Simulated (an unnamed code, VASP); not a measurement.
# One calculation of GaSb, two programs

```
Ga Sb
1.0
    -1.57198    2.69972    2.59382
     1.57198   -2.69972    2.59382
     1.57198    2.69972   -2.59382
Ga Sb
1 1
Cartesian
  0.0000 0.0000 0.0000
  0.0000 0.0000 2.5938
```

Change from the starting cell: strain +e along x and -e along y -0.0400, strain +e along z and -e/2 along x and y -0.0750.

Alike in both runs: task single point; functional LDA; k mesh 16 × 16 × 16; occupations gaussian, width 0.15 eV; no spin polarisation.

```csv
,VASP,unnamed code
version,VASP 6.6.1,unnamed code
potentials or method,"VASP PAW LDA potentials, release 64 (Ga_d, Sb)","scalar-relativistic, plane waves, PAW"
plane-wave cutoff (eV),520,420
valence electrons in the cell,18,28
```

|  | VASP | unnamed code | unnamed code less VASP |
| --- | --- | --- | --- |
| gap on the k mesh at the Fermi level (eV) | none | none | - |
| pressure (GPa) | 2.8 | 2.6 | -0.18 |
| traceless stress, the component that is largest in VASP (GPa) | 13.02 | 12.85 | -0.165 |

The unnamed code warns that its potentials were made for another functional, while VASP's fit it. LDA's correlation is that of Perdew and Zunger in VASP and of Perdew and Wang (1992) in the unnamed code. A gap of «none» marks a metal or a gap that the smearing closes. VASP's potentials hold 18 valence electrons a cell and the unnamed code's 28, so a difference there can come from the potentials and not from the codes.

Neither program's run includes spin-orbit coupling.

Run times:

|  | VASP | unnamed code |
| --- | --- | --- |
| wall time | not given | 26 s |
| run on | 1 core | 2 threads |
| processor | Intel Xeon Platinum 8488C (Sapphire Rapids) | Arm Neoverse N1 |
| launch command | `mpirun -np 1 vasp_std > vasp.out` | `dft run input.yaml --threads 2 --pin off --max-ram 4096MiB --backend cpu --events-out ev --progress --plain --runs-dir out` |

Each time is that of a single run on a host shared with other jobs, which can slow it. A run may also have computed things that aren't shown. The unnamed code was a development build.
